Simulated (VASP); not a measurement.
# Zn (Fm-3m) in VASP: notebook

Runs on Zn. Level: PBE. Tasks: single point.

Program: VASP 6.6.1. These are calculated values, not measurements. Logs are shortened: lines on timing, memory, paths and dates and some standing lists are left out, and cuts for length are marked.

### Step 1. The cell of the first run

Symmetry: Fm-3m, No. 225, cubic system. The conventional cell has a = 3.915 Å, b = 3.915 Å, c = 3.915 Å, α = 90.00°, β = 90.00°, γ = 90.00°. Zn (site symmetry m-3m) has 12 Zn at 2.77 Å within 3.6 Å.

### Step 2. Single point, PBE

The input, INCAR:

```
SYSTEM = Zn
PREC = Accurate ; ENCUT = 500
EDIFF = 1E-6 ; ISMEAR = 0
SIGMA = 0.02 ; LREAL = .FALSE.
LASPH = .TRUE. ; NELM = 120
ALGO = Normal ; ISIF = 2
LWAVE = .FALSE. ; LCHARG = .FALSE.
GGA = PE ; NBANDS = 12
GGA_COMPAT = .FALSE.
```

The input, KPOINTS:

```
Automatic mesh
0
G
  6 6 6
  0 0 0
```

The input, POSCAR:

```
Zn
1.0
    0.0000000000      1.9574605514      1.9574605514
    1.9574605514      0.0000000000      1.9574605514
    1.9574605514      1.9574605514      0.0000000000
Zn
1
Direct
    0.0000000000      0.0000000000      0.0000000000
```

Potentials or basis: VASP PAW PBE potentials, release 64 (Zn).

The run is started by

```
$ cat potpaw_PBE.64/Zn/POTCAR > POTCAR
$ mpirun -np 1 vasp_std > vasp.out
```

OUTCAR:

```text
SYSTEM = Zn
   PREC = Accurate
   ENCUT = 500
   EDIFF = 1E-6
   ISMEAR = 0
   LREAL = .FALSE.
   LASPH = .TRUE.
   NELM = 120
   ISIF = 2
   GGA = PE

 ion  position               nearest neighbor table
   1  0.000  0.000  0.000-

  LATTYP: Found a face centered cubic cell.
 ALAT       =     3.9149211028

  Lattice vectors:

 A1 = (   0.0000000000,   1.9574605514,   1.9574605514)
 A2 = (   1.9574605514,   0.0000000000,   1.9574605514)
 A3 = (   1.9574605514,   1.9574605514,   0.0000000000)

Analysis of symmetry for initial positions (statically):
=====================================================================
 Subroutine PRICEL returns:
 Original cell was already a primitive cell.

 Routine SETGRP: Setting up the symmetry group for a
 face centered cubic supercell.

 Subroutine GETGRP returns: Found 48 space group operations
 (whereof 48 operations were pure point group operations)
 out of a pool of 48 trial point group operations.

The static configuration has the point symmetry O_h .

Analysis of symmetry for dynamics (positions and initial velocities):
=====================================================================
 Subroutine PRICEL returns:
 Original cell was already a primitive cell.

 Routine SETGRP: Setting up the symmetry group for a
 face centered cubic supercell.

 Subroutine GETGRP returns: Found 48 space group operations
 (whereof 48 operations were pure point group operations)
 out of a pool of 48 trial point group operations.

The dynamic configuration has the point symmetry O_h .

 Subroutine INISYM returns: Found 48 space group operations
 (whereof 48 operations are pure point group operations),
 and found     1 'primitive' translations

----------------------------------------------------------------------------------------

                                     Primitive cell

  volume of cell :      15.0006

  direct lattice vectors                    reciprocal lattice vectors
     0.000000000  1.957460551  1.957460551    -0.255432989  0.255432989  0.255432989
     1.957460551  0.000000000  1.957460551     0.255432989 -0.255432989  0.255432989
     1.957460551  1.957460551  0.000000000     0.255432989  0.255432989 -0.255432989

  length of vectors
     2.768267260  2.768267260  2.768267260     0.442422915  0.442422915  0.442422915

  position of ions in fractional coordinates (direct lattice)
     0.000000000  0.000000000  0.000000000

  ion indices of the primitive-cell ions
   primitive index   ion index
                 1           1

----------------------------------------------------------------------------------------

 KPOINTS: Automatic mesh

Automatic generation of k-mesh.
 Grid dimensions read from file:
 generate k-points for:    6    6    6

 Generating k-lattice:

  Cartesian coordinates                     Fractional coordinates (reciprocal lattice)
    -0.042572165  0.042572165  0.042572165     0.166666667  0.000000000  0.000000000
     0.042572165 -0.042572165  0.042572165     0.000000000  0.166666667  0.000000000
     0.042572165  0.042572165 -0.042572165     0.000000000  0.000000000  0.166666667

  Length of vectors
     0.073737153  0.073737153  0.073737153

  Shift w.r.t. Gamma in fractional coordinates (k-lattice)
     0.000000000  0.000000000  0.000000000

 Subroutine IBZKPT returns following result:
 ===========================================

 Found     16 irreducible k-points:

 Following reciprocal coordinates:
            Coordinates               Weight
  0.000000  0.000000  0.000000      1.000000
  0.166667  0.000000  0.000000      8.000000
  0.333333  0.000000  0.000000      8.000000
  0.500000  0.000000  0.000000      4.000000
  0.166667  0.166667  0.000000      6.000000
  0.333333  0.166667  0.000000     24.000000
[... 8 lines left out ...]
 -0.333333  0.333333  0.166667     24.000000
 -0.333333  0.500000  0.166667     12.000000
   k-points           NKPTS =     16   k-points in BZ     NKDIM =     16   number of bands    NBANDS=     12
   number of dos      NEDOS =    301   number of ions     NIONS =      1
   total plane-waves  NPLWV =   8000
   dimension x,y,z NGX =    20 NGY =   20 NGZ =   20
   dimension x,y,z NGXF=    40 NGYF=   40 NGZF=   40
   ions per type =               1
   NGX,Y,Z   is equivalent  to a cutoff of  12.01, 12.01, 12.01 a.u.
   NGXF,Y,Z  is equivalent  to a cutoff of  24.02, 24.02, 24.02 a.u.
 SYSTEM =  Zn
   PREC   = accura    normal or accurate (medium, high low for compatibility)
   ISTART =      0    job   : 0-new  1-cont  2-samecut
   ICHARG =      2    charge: 1-file 2-atom 10-const
   ISPIN  =      1    spin polarized calculation?
   LNONCOLLINEAR =      F non collinear calculations
   LSORBIT =      F    spin-orbit coupling
   LASPH  =      T    aspherical Exc in radial PAW
   ENCUT  =  500.0 eV  36.75 Ry    6.06 a.u.   5.05  5.05  5.05*2*pi/ulx,y,z
   NELM   =    120;   NELMIN=  2; NELMDL= -5     # of ELM steps
   EDIFF  = 0.1E-05   stopping-criterion for ELM
   LREAL  =      F    real-space projection
   EDIFFG = 0.1E-04   stopping-criterion for IOM
   NSW    =      0    number of steps for IOM
   IBRION =     -1    ionic relax: 0-MD 1-quasi-New 2-CG
   NFREE  =      0    steps in history (QN), initial steepest desc. (CG)
   ISIF   =      2    stress and relaxation
   ISYM   =      2    0-nonsym 1-usesym 2-fastsym
   POTIM  = 0.5000    time-step for ionic-motion
   TEBEG  =    0.0;   TEEND  =   0.0 temperature during run
   PSTRESS=    0.0 pullay stress
   NELECT =      12.0000    total number of electrons
   NUPDOWN=      -1.0000    fix difference up-down
   EMIN   =  10.00;   EMAX   =-10.00  energy-range for DOS
   EFERMI =   0.00;   METHOD = LEGACY
   ISMEAR =     0;   SIGMA  =   0.02  broadening in eV -4-tet -1-fermi 0-gaus
   EFERMI_NEDOS =   21; number of points for ismear=-14 and -15
   IALGO  =     38    algorithm
   IMIX   =      4    mixing-type and parameters
     AMIX     =   0.40;   BMIX     =  1.00
     AMIX_MAG =   1.60;   BMIX_MAG =  1.00
  volume/ion in A,a.u.               =      15.00       101.23
  Fermi-wavevector in a.u.,A,eV,Ry     =   1.519727  2.871867 31.423607  2.309570
  Thomas-Fermi vector in A             =   2.628674
   LORBIT       =      0    0 simple, 1 ext, 2 COOP (PROOUT), +10 PAW based schemes
   GGA     = PE    functional components
   LHFCALC =     F    Hartree Fock is set to
   AEXX    =    0.0000 exact exchange contribution
   IVDW    =     0    specifies the selected vdW correction
   LEPSILON=     F    determine dielectric tensor
   LRPA    =     F    only Hartree local field effects (RPA)
 non-spin polarized calculation
 Gauss-broadening in eV      SIGMA  =   0.02
  energy-cutoff  :      500.00
  volume of cell :       15.00
 maximum number of plane-waves:       392
   NGX =  9   NGY =  9   NGZ =  9

 number of electron      11.9999988 magnetization

 Free energy of the ion-electron system (eV)
  ---------------------------------------------------
  ext. energy  EPLUGINS =         0.00000000
  ---------------------------------------------------
  free energy    TOTEN  =        -0.94651809 eV

  energy without entropy =       -0.94537541  energy(sigma->0) =       -0.94594675

 E-fermi :   3.3521     XC(G=0): -11.6439

 val. band max:        3.1396556193   @ k =  -0.3333   0.3333   0.1667
 cond. band min:       3.3582026527   @ k =  -0.3333   0.3333   0.1667
 fundamental gap:      0.2185470334
 Fermi energy:         3.3521112489

 k-point     1 :       0.0000    0.0000    0.0000
  band No.  band energies     occupation
      1      -7.2876      2.00000
      2      -4.5177      2.00000
      3      -4.5177      2.00000
      4      -4.5177      2.00000
      5      -4.1284      2.00000
      6      -4.1284      2.00000
      7      21.5836      0.00000
      8      21.5836      0.00000
      9      21.5836      0.00000
     10      22.1339      0.00000
     11      24.3439      0.00000
     12      24.3439      0.00000

 k-point     2 :       0.1667    0.0000    0.0000
  band No.  band energies     occupation
      1      -6.4718      2.00000
      2      -4.5506      2.00000
      3      -4.4470      2.00000
      4      -4.4470      2.00000
      5      -4.1335      2.00000
      6      -4.1335      2.00000
      7      14.3720      0.00000
      8      20.0341      0.00000
      9      20.0341      0.00000
     10      21.6992      0.00000
     11      26.9369      0.00000
     12      27.0432      0.00000

 k-point     3 :       0.3333    0.0000    0.0000
  band No.  band energies     occupation
      1      -5.2896      2.00000
      2      -4.4696      2.00000
      3      -4.4696      2.00000
      4      -3.9693      2.00000
      5      -3.9693      2.00000
      6      -3.3006      2.00000
      7       7.0153      0.00000
      8      18.8343      0.00000
      9      18.8343      0.00000
     10      21.0463      0.00000
     11      23.6008      0.00000
     12      23.6008      0.00000
[... 166 lines left out ...]
 k-point    15 :      -0.3333    0.3333    0.1667
  band No.  band energies     occupation
      1      -4.7686      2.00000
      2      -4.7681      2.00000
      3      -4.4854      2.00000
      4      -4.1570      2.00000
      5      -3.8507      2.00000
      6       3.1397      2.00000
      7       3.3582      0.66667
      8       9.6975      0.00000
      9      10.3302      0.00000
     10      22.1055      0.00000
     11      24.5696      0.00000
     12      29.3627      0.00000

 k-point    16 :      -0.3333    0.5000    0.1667
  band No.  band energies     occupation
      1      -4.9721      2.00000
      2      -4.9046      2.00000
      3      -4.2585      2.00000
      4      -4.0232      2.00000
      5      -3.7689      2.00000
      6       3.7103      0.00000
      7       5.6518      0.00000
      8       7.5368      0.00000
      9       8.4043      0.00000
     10      21.1666      0.00000
     11      22.0102      0.00000
     12      30.3848      0.00000

------------------------ aborting loop because EDIFF is reached ----------------------------------------

  FORCE on cell =-STRESS in cart. coord.  units (eV):
  Direction    XX          YY          ZZ          XY          YZ          ZX
  --------------------------------------------------------------------------------------
  -------------------------------------------------------------------------------------
  Total        0.0342344      0.0342344      0.0342344      0.0000000     -0.0000000      0.0000000
  in kB        3.6564840      3.6564840      3.6564840      0.0000000     -0.0000000      0.0000000
  external PRESSURE =       3.6564840 kB  Pullay stress =       0.0000000 kB

 VOLUME and BASIS-vectors are now :
 -----------------------------------------------------------------------------
  energy-cutoff  :      500.00
  volume of cell :       15.00
      direct lattice vectors                 reciprocal lattice vectors
     0.000000000  1.957460551  1.957460551    -0.255432989  0.255432989  0.255432989
     1.957460551  0.000000000  1.957460551     0.255432989 -0.255432989  0.255432989
     1.957460551  1.957460551  0.000000000     0.255432989  0.255432989 -0.255432989

 POSITION                                       TOTAL-FORCE (eV/Angst)
 -----------------------------------------------------------------------------------
      0.00000      0.00000      0.00000        -0.000000      0.000000      0.000000
 -----------------------------------------------------------------------------------
    total drift:                                0.000000      0.000000      0.000000

  FREE ENERGIE OF THE ION-ELECTRON SYSTEM (eV)
  ---------------------------------------------------
  free  energy   TOTEN  =        -0.9465180921 eV

  energy  without entropy=       -0.9453754083  energy(sigma->0) =       -0.94594675
```

Run time: 3.6 s. Hardware: 1 thread of Intel Xeon Platinum 8488C (Sapphire Rapids), shared host; peak memory 0.12 GiB.

Results:

```
Free energy            : -0.9465 eV
Pressure               : 0.4 GPa
Band gap on the k mesh : zero (band 6 reaches 3.71 eV, above the bottom of band 7 at 1.79 eV)
```

Caveat: the k points lie up to 0.46 Å⁻¹ apart.

### Step 3. Single point, PBE

This run uses another cell than the first one, of 65.44 Å³/atom, 4.362 times its volume.

The input, INCAR:

```
SYSTEM = Zn
ALGO = Normal ; EDIFF = 1E-6
ENCUT = 500 ; GGA = PE
GGA_COMPAT = .False. ; ISIF = 2
ISMEAR = 0 ; LASPH = .True.
LCHARG = .False. ; LREAL = .False.
LWAVE = .False. ; NBANDS = 12
NELM = 120 ; PREC = Accurate
SIGMA = 0.1
```

The input, KPOINTS:

```
k-points
0
Gamma
  6 6 6
  0 0 0
```

The input, POSCAR:

```
Zn
1.0
    0.0000000000      3.1984300233      3.1984300233
    3.1984300233      0.0000000000      3.1984300233
    3.1984300233      3.1984300233      0.0000000000
Zn
1
Direct
    0.0000000000      0.0000000000      0.0000000000
```

Potentials or basis: VASP PAW PBE potentials, release 64 (Zn).

The run is started by

```
$ cat potpaw_PBE.64/Zn/POTCAR > POTCAR
$ mpirun -np 1 vasp_std > vasp.out
```

Run time: 15 s. Hardware: 1 thread of Intel Xeon Platinum 8488C (Sapphire Rapids), shared host; peak memory 0.19 GiB.

The run converged. Its results:

* Free energy: -0.0992 eV
* Pressure: -0.5 GPa
* Band gap on the k mesh: 2.43 eV, indirect (least direct gap 2.95 eV)

Levels at points of the mesh, in eV from the valence-band top:
```tsv
k point	band 4	band 5	band 6	band 7	band 8	band 9
(0.00, 0.00, 0.00)	-4.77	-4.77	-2.03	7.44	7.44	7.44
(0.50, 0.00, 0.00)	-4.76	-4.76	-0.57	2.43	6.81	6.81
(0.50, 0.50, 0.00)	-4.76	-4.76	-0.04	2.91	5.46	5.46
```

A k mesh can miss the band edges.

(Continued in part 2 of 2.)
